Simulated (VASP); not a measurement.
# RbBa3 (Fm-3m) in VASP: further runs

Runs on RbBa3. Level: LDA. Tasks: single point.

Everything below comes from runs of VASP 6.6.1. Logs are shortened: lines on timing, memory, paths and dates and some standing lists are left out, and cuts for length are marked.

## Step 1: The cell of the first run

Symmetry: Fm-3m, No. 225, cubic system. The conventional cell has a = 10.362 Å, b = 10.362 Å, c = 10.362 Å, α = 90.00°, β = 90.00°, γ = 90.00°. Rb (site symmetry m-3m) has 14 Ba at 4.49 to 5.18 Å within 5.9 Å. Within 5.9 Å of Ba (site symmetry -43m) lie 4 Rb at 4.49 Å and 10 Ba at 4.49 to 5.18 Å. Within 5.9 Å of Ba (site symmetry m-3m) lie 8 Ba at 4.49 Å and 6 Rb at 5.18 Å.

## Step 2: Single point, LDA

The input, INCAR:

```
SYSTEM = RbBa3
PREC = Accurate
ENCUT = 500
EDIFF = 1E-6
ISMEAR = -1
SIGMA = 0.05
LREAL = .FALSE.
LASPH = .TRUE.
NELM = 120
ALGO = Normal
ISIF = 2
LWAVE = .FALSE.
LCHARG = .FALSE.
GGA = CA
NBANDS = 28
GGA_COMPAT = .FALSE.
```

The input, KPOINTS:

```
regular mesh
0
G
  4 4 4
  0 0 0
```

The input, POSCAR:

```
RbBa3
1.0
    0.0000000000      5.1811550000      5.1811550000
    5.1811550000      0.0000000000      5.1811550000
    5.1811550000      5.1811550000      0.0000000000
Rb Ba
1 3
Direct
    0.0000000000      0.0000000000      0.0000000000
    0.2500000000      0.2500000000      0.2500000000
    0.7500000000      0.7500000000      0.7500000000
    0.5000000000      0.5000000000      0.5000000000
```

Potentials or basis: VASP PAW LDA potentials, release 64 (Rb_sv, Ba_sv).

Command:

```console
$ cat potpaw_LDA.64/Rb_sv/POTCAR potpaw_LDA.64/Ba_sv/POTCAR > POTCAR
$ mpirun -np 1 vasp_std > vasp.out
```

OUTCAR:

```text
SYSTEM = RbBa3
   PREC = Accurate
   ENCUT = 500
   EDIFF = 1E-6
   ISMEAR = -1
   LREAL = .FALSE.
   LASPH = .TRUE.
   NELM = 120
   ISIF = 2
   GGA = CA

 ion  position               nearest neighbor table
   1  0.000  0.000  0.000-   3 4.49   3 4.49   3 4.49   2 4.49   3 4.49   2 4.49   2 4.49   2 4.49
                             4 5.18   4 5.18   4 5.18   4 5.18   4 5.18   4 5.18
   2  0.250  0.250  0.250-   1 4.49   1 4.49   1 4.49   1 4.49   4 4.49   4 4.49   4 4.49   4 4.49

   3  0.750  0.750  0.750-   4 4.49   4 4.49   4 4.49   1 4.49   4 4.49   1 4.49   1 4.49   1 4.49

   4  0.500  0.500  0.500-   2 4.49   2 4.49   2 4.49   2 4.49   3 4.49   3 4.49   3 4.49   3 4.49
                             1 5.18   1 5.18   1 5.18   1 5.18   1 5.18   1 5.18

  LATTYP: Found a face centered cubic cell.
 ALAT       =    10.3623100000

  Lattice vectors:

 A1 = (   0.0000000000,   5.1811550000,   5.1811550000)
 A2 = (   5.1811550000,   0.0000000000,   5.1811550000)
 A3 = (   5.1811550000,   5.1811550000,   0.0000000000)

Analysis of symmetry for initial positions (statically):
=====================================================================
 Subroutine PRICEL returns:
 Original cell was already a primitive cell.

 Routine SETGRP: Setting up the symmetry group for a
 face centered cubic supercell.

 Subroutine GETGRP returns: Found 48 space group operations
 (whereof 48 operations were pure point group operations)
 out of a pool of 48 trial point group operations.

The static configuration has the point symmetry O_h .

Analysis of symmetry for dynamics (positions and initial velocities):
=====================================================================
 Subroutine PRICEL returns:
 Original cell was already a primitive cell.

 Routine SETGRP: Setting up the symmetry group for a
 face centered cubic supercell.

 Subroutine GETGRP returns: Found 48 space group operations
 (whereof 48 operations were pure point group operations)
 out of a pool of 48 trial point group operations.

The dynamic configuration has the point symmetry O_h .

 Subroutine INISYM returns: Found 48 space group operations
 (whereof 48 operations are pure point group operations),
 and found     1 'primitive' translations

----------------------------------------------------------------------------------------

                                     Primitive cell

  volume of cell :     278.1697

  direct lattice vectors                    reciprocal lattice vectors
     0.000000000  5.181155000  5.181155000    -0.096503579  0.096503579  0.096503579
     5.181155000  0.000000000  5.181155000     0.096503579 -0.096503579  0.096503579
     5.181155000  5.181155000  0.000000000     0.096503579  0.096503579 -0.096503579

  length of vectors
     7.327259670  7.327259670  7.327259670     0.167149102  0.167149102  0.167149102

  position of ions in fractional coordinates (direct lattice)
     0.000000000  0.000000000  0.000000000
     0.250000000  0.250000000  0.250000000
     0.750000000  0.750000000  0.750000000
     0.500000000  0.500000000  0.500000000

  ion indices of the primitive-cell ions
   primitive index   ion index
                 1           1
                 2           2
                 3           3
                 4           4

----------------------------------------------------------------------------------------

 KPOINTS: regular mesh

Automatic generation of k-mesh.
 Grid dimensions read from file:
 generate k-points for:    4    4    4

 Generating k-lattice:

  Cartesian coordinates                     Fractional coordinates (reciprocal lattice)
    -0.024125895  0.024125895  0.024125895     0.250000000  0.000000000  0.000000000
     0.024125895 -0.024125895  0.024125895     0.000000000  0.250000000  0.000000000
     0.024125895  0.024125895 -0.024125895     0.000000000  0.000000000  0.250000000

  Length of vectors
     0.041787275  0.041787275  0.041787275

  Shift w.r.t. Gamma in fractional coordinates (k-lattice)
     0.000000000  0.000000000  0.000000000

 Subroutine IBZKPT returns following result:
 ===========================================

 Found      8 irreducible k-points:

 Following reciprocal coordinates:
            Coordinates               Weight
  0.000000  0.000000  0.000000      1.000000
  0.250000  0.000000  0.000000      8.000000
  0.500000  0.000000  0.000000      4.000000
  0.250000  0.250000  0.000000      6.000000
  0.500000  0.250000  0.000000     24.000000
 -0.250000  0.250000  0.000000     12.000000
  0.500000  0.500000  0.000000      3.000000
 -0.250000  0.500000  0.250000      6.000000
   k-points           NKPTS =      8   k-points in BZ     NKDIM =      8   number of bands    NBANDS=     28
   number of dos      NEDOS =    301   number of ions     NIONS =      4
   total plane-waves  NPLWV = 157464
   dimension x,y,z NGX =    54 NGY =   54 NGZ =   54
   dimension x,y,z NGXF=   108 NGYF=  108 NGZF=  108
   ions per type =               1   3
   NGX,Y,Z   is equivalent  to a cutoff of  12.25, 12.25, 12.25 a.u.
   NGXF,Y,Z  is equivalent  to a cutoff of  24.50, 24.50, 24.50 a.u.
 SYSTEM =  RbBa3
   PREC   = accura    normal or accurate (medium, high low for compatibility)
   ISTART =      0    job   : 0-new  1-cont  2-samecut
   ICHARG =      2    charge: 1-file 2-atom 10-const
   ISPIN  =      1    spin polarized calculation?
   LNONCOLLINEAR =      F non collinear calculations
   LSORBIT =      F    spin-orbit coupling
   LASPH  =      T    aspherical Exc in radial PAW
   ENCUT  =  500.0 eV  36.75 Ry    6.06 a.u.  13.36 13.36 13.36*2*pi/ulx,y,z
   NELM   =    120;   NELMIN=  2; NELMDL= -5     # of ELM steps
   EDIFF  = 0.1E-05   stopping-criterion for ELM
   LREAL  =      F    real-space projection
   EDIFFG = 0.1E-04   stopping-criterion for IOM
   NSW    =      0    number of steps for IOM
   IBRION =     -1    ionic relax: 0-MD 1-quasi-New 2-CG
   NFREE  =      0    steps in history (QN), initial steepest desc. (CG)
   ISIF   =      2    stress and relaxation
   ISYM   =      2    0-nonsym 1-usesym 2-fastsym
   POTIM  = 0.5000    time-step for ionic-motion
   TEBEG  =    0.0;   TEEND  =   0.0 temperature during run
   PSTRESS=    0.0 pullay stress
   NELECT =      39.0000    total number of electrons
   NUPDOWN=      -1.0000    fix difference up-down
   EMIN   =  10.00;   EMAX   =-10.00  energy-range for DOS
   EFERMI =   0.00;   METHOD = LEGACY
   ISMEAR =    -1;   SIGMA  =   0.05  broadening in eV -4-tet -1-fermi 0-gaus
   EFERMI_NEDOS =   21; number of points for ismear=-14 and -15
   IALGO  =     38    algorithm
   IMIX   =      4    mixing-type and parameters
     AMIX     =   0.40;   BMIX     =  1.00
     AMIX_MAG =   1.60;   BMIX_MAG =  1.00
  volume/ion in A,a.u.               =      69.54       469.30
  Fermi-wavevector in a.u.,A,eV,Ry     =   0.850472  1.607158  9.841119  0.723302
  Thomas-Fermi vector in A             =   1.966454
   LORBIT       =      0    0 simple, 1 ext, 2 COOP (PROOUT), +10 PAW based schemes
   GGA     = CA    functional components
   LHFCALC =     F    Hartree Fock is set to
   AEXX    =    0.0000 exact exchange contribution
   IVDW    =     0    specifies the selected vdW correction
   LEPSILON=     F    determine dielectric tensor
   LRPA    =     F    only Hartree local field effects (RPA)
 non-spin polarized calculation
  energy-cutoff  :      500.00
  volume of cell :      278.17
 maximum number of plane-waves:      7120
 NGX is ok and might be reduce to    54

 number of electron      38.9999999 magnetization

 Free energy of the ion-electron system (eV)
  ---------------------------------------------------
  ext. energy  EPLUGINS =         0.00000000
  ---------------------------------------------------
  free energy    TOTEN  =        -7.10845453 eV

  energy without entropy =       -7.04935974  energy(sigma->0) =       -7.07890714

 E-fermi :   0.8708     XC(G=0):  -7.0958

 val. band max:        0.8632067184   @ k =   0.2500   0.2500   0.0000
 cond. band min:       0.8831334857   @ k =  -0.2500   0.2500   0.0000
 fundamental gap:      0.0199267672
 Fermi energy:         0.8708310883

 k-point     1 :       0.0000    0.0000    0.0000
  band No.  band energies     occupation
      1     -28.3099      2.00000
      2     -28.3023      2.00000
      3     -28.1769      2.00000
      4     -26.9683      2.00000
      5     -13.5030      2.00000
      6     -13.5030      2.00000
[... 20 lines left out ...]
     27       3.0500      0.00000
     28       3.0500      0.00000

 k-point     2 :       0.2500    0.0000    0.0000
  band No.  band energies     occupation
      1     -28.3082      2.00000
      2     -28.3031      2.00000
      3     -28.1777      2.00000
      4     -26.9683      2.00000
      5     -13.5278      2.00000
      6     -13.5236      2.00000
[... 20 lines left out ...]
     27       2.6947      0.00000
     28       2.8300      0.00000

 k-point     3 :       0.5000    0.0000    0.0000
  band No.  band energies     occupation
      1     -28.3055      2.00000
      2     -28.3049      2.00000
      3     -28.1786      2.00000
      4     -26.9684      2.00000
      5     -13.5342      2.00000
      6     -13.5342      2.00000
[... 20 lines left out ...]
     27       2.2190      0.00000
     28       2.2190      0.00000

 k-point     4 :       0.2500    0.2500    0.0000
  band No.  band energies     occupation
      1     -28.3078      2.00000
      2     -28.3032      2.00000
      3     -28.1780      2.00000
      4     -26.9683      2.00000
      5     -13.5477      2.00000
      6     -13.5477      2.00000
[... 20 lines left out ...]
     27       2.7760      0.00000
     28       3.0751      0.00000

 k-point     5 :       0.5000    0.2500    0.0000
  band No.  band energies     occupation
      1     -28.3057      2.00000
      2     -28.3043      2.00000
      3     -28.1789      2.00000
      4     -26.9684      2.00000
      5     -13.5565      2.00000
      6     -13.5511      2.00000
[... 20 lines left out ...]
     27       2.3240      0.00000
     28       2.6045      0.00000

 k-point     6 :      -0.2500    0.2500    0.0000
  band No.  band energies     occupation
      1     -28.3063      2.00000
      2     -28.3040      2.00000
      3     -28.1786      2.00000
      4     -26.9684      2.00000
      5     -13.5436      2.00000
      6     -13.5377      2.00000
[... 20 lines left out ...]
     27       2.3561      0.00000
     28       2.7601      0.00000

 k-point     7 :       0.5000    0.5000    0.0000
  band No.  band energies     occupation
      1     -28.3057      2.00000
      2     -28.3040      2.00000
      3     -28.1793      2.00000
      4     -26.9684      2.00000
      5     -13.5723      2.00000
      6     -13.5723      2.00000
[... 20 lines left out ...]
     27       2.5274      0.00000
     28       2.5274      0.00000

 k-point     8 :      -0.2500    0.5000    0.2500
  band No.  band energies     occupation
      1     -28.3049      2.00000
      2     -28.3049      2.00000
      3     -28.1793      2.00000
      4     -26.9684      2.00000
      5     -13.5716      2.00000
      6     -13.5217      2.00000
[... 20 lines left out ...]
     27       2.1256      0.00000
     28       2.6778      0.00000

------------------------ aborting loop because EDIFF is reached ----------------------------------------

  FORCE on cell =-STRESS in cart. coord.  units (eV):
  Direction    XX          YY          ZZ          XY          YZ          ZX
  --------------------------------------------------------------------------------------
  -------------------------------------------------------------------------------------
  Total       -1.6462970     -1.6462970     -1.6462970      0.0000000      0.0000000     -0.0000000
  in kB       -9.4821980     -9.4821980     -9.4821980      0.0000000      0.0000000     -0.0000000
  external PRESSURE =      -9.4821980 kB  Pullay stress =       0.0000000 kB

 VOLUME and BASIS-vectors are now :
 -----------------------------------------------------------------------------
  energy-cutoff  :      500.00
  volume of cell :      278.17
      direct lattice vectors                 reciprocal lattice vectors
     0.000000000  5.181155000  5.181155000    -0.096503579  0.096503579  0.096503579
     5.181155000  0.000000000  5.181155000     0.096503579 -0.096503579  0.096503579
     5.181155000  5.181155000  0.000000000     0.096503579  0.096503579 -0.096503579

 POSITION                                       TOTAL-FORCE (eV/Angst)
 -----------------------------------------------------------------------------------
      0.00000      0.00000      0.00000        -0.000000     -0.000000     -0.000000
      2.59058      2.59058      2.59058         0.000000      0.000000      0.000000
      7.77173      7.77173      7.77173         0.000000     -0.000000     -0.000000
      5.18116      5.18116      5.18116        -0.000000     -0.000000     -0.000000
 -----------------------------------------------------------------------------------
    total drift:                                0.000000      0.000000     -0.000000

  FREE ENERGIE OF THE ION-ELECTRON SYSTEM (eV)
  ---------------------------------------------------
  free  energy   TOTEN  =        -7.1084545314 eV

  energy  without entropy=       -7.0493597438  energy(sigma->0) =       -7.07890714
```

Run time: 90 s. Hardware: 1 thread of Intel Xeon (Emerald Rapids), shared host; peak memory 0.31 GiB.

Results:

| Item | Value |
| --- | --- |
| Free energy | -7.1085 eV |
| Pressure | -0.9 GPa |
| Band gap on the k mesh | zero (an odd number of electrons rules out a gap without spin polarisation) |

Caveat: spin-orbit coupling is left out, which moves the levels of the heavy elements.

(Part 1 of 2 ends here.)
